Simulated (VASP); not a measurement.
# K (P-1) in VASP: single point with PBEsol

Aim: the single point of K with PBEsol.

All numbers are computed with VASP 6.6.1; they aren't measurements. Logs are shortened: lines on timing, memory, paths and dates and some standing lists are left out, and cuts for length are marked.

## Step 1: The cell of the first run

The typed cell holds 2 atoms: a = 4.619 Å, b = 4.708 Å, c = 7.409 Å, α = 88.64°, β = 88.88°, γ = 120.62°.

## Step 2: Single point, PBEsol (atoms moved at random and the cell strained at random)

INCAR reads:

```
SYSTEM = K
PREC = Accurate
ENCUT = 520
EDIFF = 1E-7
ISMEAR = 0
SIGMA = 0.15
LREAL = .FALSE.
LASPH = .TRUE.
NELM = 60
ALGO = Fast
ISIF = 2
LWAVE = .FALSE.
LCHARG = .FALSE.
GGA = PS
NBANDS = 16
```

KPOINTS reads:

```
regular mesh
0
G
  8 8 6
  0 0 0
```

POSCAR reads:

```
K
1.0
    2.2648217398     -4.0249641972      0.0457234480
    2.3540999498      4.0770787125      0.0554485719
    0.1621092928      0.0090961133      7.4076497187
K
2
Direct
    0.7803459488      0.3353346286      0.2962795351
    0.2196540512      0.6646653714      0.7037204649
```

Potentials or basis: VASP PAW PBE potentials, release 64 (K_sv).

On the command line:

```console
$ cat potpaw_PBE.64/K_sv/POTCAR > POTCAR
$ mpirun -np 1 vasp_std > vasp.out
```

OUTCAR:

```text
SYSTEM = K
   PREC = Accurate
   ENCUT = 520
   EDIFF = 1E-7
   ISMEAR = 0
   LREAL = .FALSE.
   LASPH = .TRUE.
   NELM = 60
   ISIF = 2
   GGA = PS

 ion  position               nearest neighbor table
   1  0.780  0.335  0.296-   2 3.59
   2  0.220  0.665  0.704-   1 3.59

  LATTYP: Found a triclinic cell.
 ALAT       =     4.6203235033
 B/A-ratio  =     3.0247634013
 C/A-ratio  =     1.9266903739
 COS(alpha) =     0.0017601338
 COS(beta)  =     0.5554628297
 COS(gamma) =     0.7968305674

  Lattice vectors:

 A1 = (  -4.6189216896,  -0.0521145153,  -0.1011720199)
 A2 = ( -11.3405558262,   3.9298312799,   7.1595822309)
 A3 = (  -4.7810309824,  -0.0612106286,  -7.5088217386)

Analysis of symmetry for initial positions (statically):
=====================================================================
 Subroutine PRICEL returns:
 Original cell was already a primitive cell.

 Routine SETGRP: Setting up the symmetry group for a
 triclinic supercell.

 Subroutine GETGRP returns: Found  2 space group operations
 (whereof  2 operations were pure point group operations)
 out of a pool of  2 trial point group operations.

The static configuration has the point symmetry S_2 .

Analysis of symmetry for dynamics (positions and initial velocities):
=====================================================================
 Subroutine PRICEL returns:
 Original cell was already a primitive cell.

 Routine SETGRP: Setting up the symmetry group for a
 triclinic supercell.

 Subroutine GETGRP returns: Found  2 space group operations
 (whereof  2 operations were pure point group operations)
 out of a pool of  2 trial point group operations.

The dynamic configuration has the point symmetry S_2 .

 Subroutine INISYM returns: Found  2 space group operations
 (whereof  2 operations are pure point group operations),
 and found     1 'primitive' translations

----------------------------------------------------------------------------------------

                                     Primitive cell

  volume of cell :     138.5233

  direct lattice vectors                    reciprocal lattice vectors
     2.264821740 -4.024964197  0.045723448     0.218021506 -0.125822547 -0.004616689
     2.354099950  4.077078712  0.055448572     0.215241282  0.121059702 -0.004859002
     0.162109293  0.009096113  7.407649719    -0.002956878 -0.000129535  0.135060452

  length of vectors
     4.618641027  4.708230235  7.409428893     0.251765772  0.246997714  0.135092877

  position of ions in fractional coordinates (direct lattice)
     0.780345949  0.335334629  0.296279535
     0.219654051  0.664665371  0.703720465

  ion indices of the primitive-cell ions
   primitive index   ion index
                 1           1
                 2           2

----------------------------------------------------------------------------------------

 KPOINTS: regular mesh

Automatic generation of k-mesh.
 Grid dimensions read from file:
 generate k-points for:    8    8    6

 Generating k-lattice:

  Cartesian coordinates                     Fractional coordinates (reciprocal lattice)
     0.027252688 -0.015727818 -0.000577086     0.125000000  0.000000000  0.000000000
     0.026905160  0.015132463 -0.000607375    -0.000000000  0.125000000  0.000000000
    -0.000492813 -0.000021589  0.022510075     0.000000000  0.000000000  0.166666667

  Length of vectors
     0.031470721  0.030874714  0.022515480

  Shift w.r.t. Gamma in fractional coordinates (k-lattice)
     0.000000000  0.000000000  0.000000000

 Subroutine IBZKPT returns following result:
 ===========================================

 Found    196 irreducible k-points:

 Following reciprocal coordinates:
            Coordinates               Weight
  0.000000  0.000000  0.000000      1.000000
  0.125000  0.000000  0.000000      2.000000
  0.250000  0.000000  0.000000      2.000000
  0.375000  0.000000  0.000000      2.000000
  0.500000  0.000000  0.000000      1.000000
 -0.000000  0.125000  0.000000      2.000000
[... 16 lines left out ...]
  0.125000  0.375000  0.000000      2.000000
  0.250000  0.375000 -0.000000      2.000000
 [... further k-points ...]
   k-points           NKPTS =    196   k-points in BZ     NKDIM =    196   number of bands    NBANDS=     16
   number of dos      NEDOS =    301   number of ions     NIONS =      2
   total plane-waves  NPLWV =  72576
   dimension x,y,z NGX =    36 NGY =   36 NGZ =   56
   dimension x,y,z NGXF=    72 NGYF=   72 NGZF=  112
   ions per type =               2
   NGX,Y,Z   is equivalent  to a cutoff of  12.96, 12.71, 12.56 a.u.
   NGXF,Y,Z  is equivalent  to a cutoff of  25.92, 25.42, 25.13 a.u.
 SYSTEM =  K
   PREC   = accura    normal or accurate (medium, high low for compatibility)
   ISTART =      0    job   : 0-new  1-cont  2-samecut
   ICHARG =      2    charge: 1-file 2-atom 10-const
   ISPIN  =      1    spin polarized calculation?
   LNONCOLLINEAR =      F non collinear calculations
   LSORBIT =      F    spin-orbit coupling
   LASPH  =      T    aspherical Exc in radial PAW
   ENCUT  =  520.0 eV  38.22 Ry    6.18 a.u.   8.59  8.75 13.78*2*pi/ulx,y,z
   NELM   =     60;   NELMIN=  2; NELMDL= -5     # of ELM steps
   EDIFF  = 0.1E-06   stopping-criterion for ELM
   LREAL  =      F    real-space projection
   EDIFFG = 0.1E-05   stopping-criterion for IOM
   NSW    =      0    number of steps for IOM
   IBRION =     -1    ionic relax: 0-MD 1-quasi-New 2-CG
   NFREE  =      0    steps in history (QN), initial steepest desc. (CG)
   ISIF   =      2    stress and relaxation
   ISYM   =      2    0-nonsym 1-usesym 2-fastsym
   POTIM  = 0.5000    time-step for ionic-motion
   TEBEG  =    0.0;   TEEND  =   0.0 temperature during run
   PSTRESS=    0.0 pullay stress
   NELECT =      18.0000    total number of electrons
   NUPDOWN=      -1.0000    fix difference up-down
   EMIN   =  10.00;   EMAX   =-10.00  energy-range for DOS
   EFERMI =   0.00;   METHOD = LEGACY
   ISMEAR =     0;   SIGMA  =   0.15  broadening in eV -4-tet -1-fermi 0-gaus
   EFERMI_NEDOS =   21; number of points for ismear=-14 and -15
   IALGO  =     68    algorithm
   IMIX   =      4    mixing-type and parameters
     AMIX     =   0.40;   BMIX     =  1.00
     AMIX_MAG =   1.60;   BMIX_MAG =  1.00
  volume/ion in A,a.u.               =      69.26       467.40
  Fermi-wavevector in a.u.,A,eV,Ry     =   0.829198  1.566956  9.354939  0.687569
  Thomas-Fermi vector in A             =   1.941703
   LORBIT       =      0    0 simple, 1 ext, 2 COOP (PROOUT), +10 PAW based schemes
   GGA     = PS    functional components
   LHFCALC =     F    Hartree Fock is set to
   AEXX    =    0.0000 exact exchange contribution
   IVDW    =     0    specifies the selected vdW correction
   LEPSILON=     F    determine dielectric tensor
   LRPA    =     F    only Hartree local field effects (RPA)
 non-spin polarized calculation
 RMM-DIIS sequential band-by-band and
 Gauss-broadening in eV      SIGMA  =   0.15
  energy-cutoff  :      520.00
  volume of cell :      138.52
 maximum number of plane-waves:      3754
 NGX is ok and might be reduce to    36
   NGX = 17   NGY = 17   NGZ = 27

 number of electron      17.9999999 magnetization

 Free energy of the ion-electron system (eV)
  ---------------------------------------------------
  ext. energy  EPLUGINS =         0.00000000
  ---------------------------------------------------
  free energy    TOTEN  =        -2.08620325 eV

  energy without entropy =       -2.06856507  energy(sigma->0) =       -2.07738416

 E-fermi :  -0.0297     XC(G=0):  -5.8201

 val. band max:       -0.0305301765   @ k =   0.3750   0.1250   0.3333
 cond. band min:      -0.0251505436   @ k =   0.5000  -0.1250   0.3333
 fundamental gap:      0.0053796330
 Fermi energy:        -0.0297464944

 k-point     1 :       0.0000    0.0000    0.0000
  band No.  band energies     occupation
      1     -32.0821      2.00000
      2     -32.0569      2.00000
      3     -15.7644      2.00000
      4     -15.6114      2.00000
      5     -15.5767      2.00000
      6     -15.5712      2.00000
[... 8 lines left out ...]
     15       4.2930      0.00000
     16       4.7470      0.00000

 k-point     2 :       0.1250    0.0000    0.0000
  band No.  band energies     occupation
      1     -32.0810      2.00000
      2     -32.0570      2.00000
      3     -15.7628      2.00000
      4     -15.6228      2.00000
      5     -15.5817      2.00000
      6     -15.5731      2.00000
[... 8 lines left out ...]
     15       4.2719      0.00000
     16       4.6082      0.00000

 k-point     3 :       0.2500    0.0000    0.0000
  band No.  band energies     occupation
      1     -32.0782      2.00000
      2     -32.0574      2.00000
      3     -15.7609      2.00000
      4     -15.6457      2.00000
      5     -15.5934      2.00000
      6     -15.5823      2.00000
[... 8 lines left out ...]
     15       4.1531      0.00000
     16       4.4804      0.00000

 k-point     4 :       0.3750    0.0000    0.0000
  band No.  band energies     occupation
      1     -32.0752      2.00000
      2     -32.0581      2.00000
      3     -15.7623      2.00000
      4     -15.6657      2.00000
      5     -15.6019      2.00000
      6     -15.5924      2.00000
[... 8 lines left out ...]
     15       3.9287      0.00000
     16       4.3616      0.00000
[... 324 lines left out ...]
 k-point    22 :       0.0000    0.3750   -0.0000
  band No.  band energies     occupation
      1     -32.0760      2.00000
      2     -32.0580      2.00000
      3     -15.7602      2.00000
      4     -15.6674      2.00000
      5     -15.5943      2.00000
      6     -15.5830      2.00000
[... 8 lines left out ...]
     15       3.9134      0.00000
     16       4.8603      0.00000

 k-point    23 :       0.1250    0.3750    0.0000
  band No.  band energies     occupation
      1     -32.0746      2.00000
      2     -32.0584      2.00000
      3     -15.7608      2.00000
      4     -15.6736      2.00000
      5     -15.5945      2.00000
      6     -15.5906      2.00000
[... 8 lines left out ...]
     15       3.4755      0.00000
     16       4.0423      0.00000

 k-point    24 :       0.2500    0.3750   -0.0000
  band No.  band energies     occupation
      1     -32.0748      2.00000
      2     -32.0576      2.00000
      3     -15.7587      2.00000
      4     -15.6662      2.00000
      5     -15.6146      2.00000
      6     -15.5888      2.00000
[... 8 lines left out ...]
     15       3.2947      0.00000
     16       3.6507      0.00000

 [... further k-points ...]

------------------------ aborting loop because EDIFF is reached ----------------------------------------

  FORCE on cell =-STRESS in cart. coord.  units (eV):
  Direction    XX          YY          ZZ          XY          YZ          ZX
  --------------------------------------------------------------------------------------
  -------------------------------------------------------------------------------------
  Total        0.5581400     -0.1687275      0.7765670     -0.1042580     -0.0843194      0.1850758
  in kB        6.4555133     -1.9515227      8.9818659     -1.2058606     -0.9752483      2.1406092
  external PRESSURE =       4.4952855 kB  Pullay stress =       0.0000000 kB

 VOLUME and BASIS-vectors are now :
 -----------------------------------------------------------------------------
  energy-cutoff  :      520.00
  volume of cell :      138.52
      direct lattice vectors                 reciprocal lattice vectors
     2.264821740 -4.024964197  0.045723448     0.218021506 -0.125822547 -0.004616689
     2.354099950  4.077078712  0.055448572     0.215241282  0.121059702 -0.004859002
     0.162109293  0.009096113  7.407649719    -0.002956878 -0.000129535  0.135060452

 POSITION                                       TOTAL-FORCE (eV/Angst)
 -----------------------------------------------------------------------------------
      2.60479     -1.77098      2.24901        -0.099824      0.041572     -0.436355
      2.17625      1.83219      5.25981         0.099824     -0.041572      0.436355
 -----------------------------------------------------------------------------------
    total drift:                                0.000000     -0.000000      0.000000

  FREE ENERGIE OF THE ION-ELECTRON SYSTEM (eV)
  ---------------------------------------------------
  free  energy   TOTEN  =        -2.0862032453 eV

  energy  without entropy=       -2.0685650728  energy(sigma->0) =       -2.07738416
```

Wall time 16 min (1 thread of Oxide Virtual Turin-like, shared host); peak memory 0.46 GiB.

Results:

```
Free energy            : -2.0862 eV
Pressure               : 0.4 GPa
Largest force          : 0.450 eV/Å
Band gap on the k mesh : zero (band 9 reaches 0.83 eV, above the bottom of band 10 at -1.25 eV)
```

Forces on the atoms (eV/Å):
```
K   -0.100  0.042 -0.436
K    0.100 -0.042  0.436
```

Levels at points of the mesh, in eV from the Fermi level:
| k point | band 7 | band 8 | band 9 | band 10 | band 11 | band 12 |
| --- | --- | --- | --- | --- | --- | --- |
| (0.00, 0.00, 0.00) | -15.53 | -15.50 | -2.25 | 0.39 | 0.71 | 3.70 |
| (0.50, 0.00, 0.00) | -15.54 | -15.52 | 0.20 | 0.21 | 1.91 | 2.07 |
| (0.00, 0.50, 0.00) | -15.55 | -15.51 | 0.08 | 0.17 | 1.64 | 2.24 |
| (0.50, 0.50, 0.00) | -15.55 | -15.51 | 0.01 | 0.20 | 1.50 | 1.80 |
| (0.00, 0.00, 0.50) | -15.53 | -15.51 | -1.69 | -1.22 | 2.33 | 3.58 |
| (0.50, 0.00, 0.50) | -15.53 | -15.52 | 0.49 | 0.61 | 0.98 | 1.17 |
| (0.00, 0.50, 0.50) | -15.54 | -15.51 | 0.41 | 0.58 | 0.88 | 1.08 |
| (0.50, 0.50, 0.50) | -15.56 | -15.51 | 0.43 | 0.61 | 0.87 | 0.98 |

Caveat: the cell differs from its parent crystal (atoms moved at random and the cell strained at random); the PAW data sets were made with another functional, which shifts forces and pressure a little.
